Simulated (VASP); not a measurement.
Here is a VASP 6.6.1 calculation.

The input INCAR:

```
PREC     = Accurate       # precision mode
ENCUT    = 500            # plane-wave cutoff, eV
EDIFF    = 1E-6           # SCF threshold, eV
ISMEAR   = 0              # smearing method
SIGMA    = 0.2            # smearing width, eV
LREAL    = False          # projectors in reciprocal space
LASPH    = True           # aspherical terms in the spheres
NELM     = 120            # most SCF steps
ALGO     = Normal         # electronic algorithm
ISIF     = 2              # what is computed and relaxed
LWAVE    = False          # write WAVECAR
LCHARG   = False          # write CHGCAR
GGA      = PE             # functional
NBANDS   = 23             # bands
GGA_COMPAT= False
```

Contents of KPOINTS:

```
regular mesh
0
Gamma
  4 4 4
```

File POSCAR:

```
Al5Ga
1.0
   -3.2273437468      2.2519354386      4.4408882460
    3.2273437468     -2.2519354386      4.4408882460
    3.2273437468      2.2519354386     -4.4408882460
Al Ga
5 1
Direct
    0.5000000000      0.7129638940      0.2129638940
    0.5000000000      0.2870361060      0.7870361060
    0.2858189917      0.7858189917      0.5000000000
    0.7141810083      0.2141810083      0.5000000000
    0.0000000000      0.5000000000      0.5000000000
    0.0000000000      0.0000000000      0.0000000000
```

Potentials or basis: VASP PAW PBE potentials, release 64 (Al, Ga_d).

Run with:

```console
$ cat potpaw_PBE.64/Al/POTCAR potpaw_PBE.64/Ga_d/POTCAR > POTCAR
$ mpirun -np 1 vasp_std > vasp.out
```

(1) What does it give for the band gap on the k mesh?

(2) What does it give for the pressure?

(3) Predict the largest force.

Results:

(1) zero (bands 14 and 15 overlap by 1.96 eV).

(2) 0.0 GPa.

(3) 0.017 eV/Å.

Caveat: the k points lie up to 0.39 Å⁻¹ apart, too coarse for converged energies and pressures of a metal.

Run time: the PBE single point behind this (6 atoms in its input) took 78 s of wall time on one MPI rank of Intel Xeon 8481C. The host was shared, so the time is rough.
